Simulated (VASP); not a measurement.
B3Ru:

```xyz
8
Lattice="4.0643 0.0000 0.0000 0.0000 4.0643 0.0000 0.0000 0.0000 4.0643" Properties=species:S:1:pos:R:3 pbc="T T T"
B     0.0000    2.0322    1.0161
B     0.0000    2.0322    3.0483
B     1.0161    0.0000    2.0322
B     3.0483    0.0000    2.0322
B     2.0322    3.0483    0.0000
B     2.0322    1.0161    0.0000
Ru    0.0000    0.0000    0.0000
Ru    2.0322    2.0322    2.0322
```

```yaml
Program: VASP 6.6.1
Task: relaxation of cell and atoms
Functional: PBE
Potentials_or_basis: VASP PAW PBE potentials, release 64 (B, Ru_pv)
Cutoff: 500 eV
k_mesh: 4 × 4 × 4
Occupations: gaussian, width 0.1 eV
Spin: no spin polarisation
```

At the start: pressure -5.9 GPa; volume 8.39 Å³/atom.

Q: Where does the relaxation end?

A: Over 3 steps the energy falls by 3.2 meV/atom and the volume is 8.22 Å³/atom (-2.0 %); space group Pm-3n (No. 223, to 0.1 Å) before and after.

Step by step:
```
step  energy change (eV)  largest force (eV/Å)  pressure (GPa)  volume (Å³)
   1              0.0000                0.0000           -5.92        67.14
   2              0.0139                0.0000            7.97        64.17
   3             -0.0254                0.0000           -0.03        65.79
```

Final structure:
```
B Ru
1.0
     4.03704    0.00000    0.00000
     0.00000    4.03704    0.00000
     0.00000    0.00000    4.03704
B Ru
6 2
Direct
  0.00000 0.50000 0.25000
  0.00000 0.50000 0.75000
  0.25000 0.00000 0.50000
  0.75000 0.00000 0.50000
  0.50000 0.75000 0.00000
  0.50000 0.25000 0.00000
  0.00000 0.00000 0.00000
  0.50000 0.50000 0.50000
```

Caveat: the k points lie up to 0.39 Å⁻¹ apart in the final cell, too coarse for converged energies and pressures of a metal.

Run time: the PBE cell relaxation behind this (8 atoms in its input) took 1.9 min of wall time on one MPI rank of Intel Xeon 8481C. Command: `mpirun -np 1 vasp_std > vasp.out`. The host was shared, so the time is rough.
